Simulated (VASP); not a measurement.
## TmH2: single point with PBE

TmH2:

```
Tm H
1.0
     0.00000    2.54500    2.54500
     2.54500    0.00000    2.54500
     2.54500    2.54500    0.00000
Tm H
1 2
Direct
  0.00000 0.00000 0.00000
  0.25000 0.25000 0.25000
  0.75000 0.75000 0.75000
```

```json
{"Program": "VASP 6.6.1", "Task": "single point", "Functional": "PBE", "Potentials or basis": "VASP PAW PBE potentials, release 64 (Tm, H)", "Cutoff": "520 eV", "k mesh": "8 × 8 × 8", "Occupations": "fermi-dirac, width 0.05 eV", "Spin": "non-collinear spin, typed start, spin-orbit coupling", "Starting moments": "[[0.808, 0.808, 0.808], [0.0, 0.0, 0.0], [0.0, 0.0, 0.0]] μB", "Dipole correction": "no", "Further INCAR settings": "ALGO = Normal; EDIFF = 1e-06; NBANDS = 38"}
```

```json
{
 "Pressure": "5.5 GPa",
 "Net moment": "1.22 μB per cell",
 "Valence electrons inside the program's atomic spheres": "Tm 21.17; H 0.58"
}
```

Stress tensor (GPa, compression positive):
```
5.54 0.06 0.06
0.06 5.54 0.06
0.06 0.06 5.54
```

Moments on the atoms (μB; x, y, z):
```
Tm  0.71 0.71 0.71
H   0.00 0.00 0.00
H   0.00 0.00 0.00
```

Wall time 11 min on 1 thread of Intel(R) Xeon(R) Platinum 8559C (Emerald Rapids) (shared host), peak memory 0.39 GiB.

Caveat: the magnetic or orbital state may not be the lowest; the cell stands under pressure. The state reached can hang on the start; a lower one may exist.
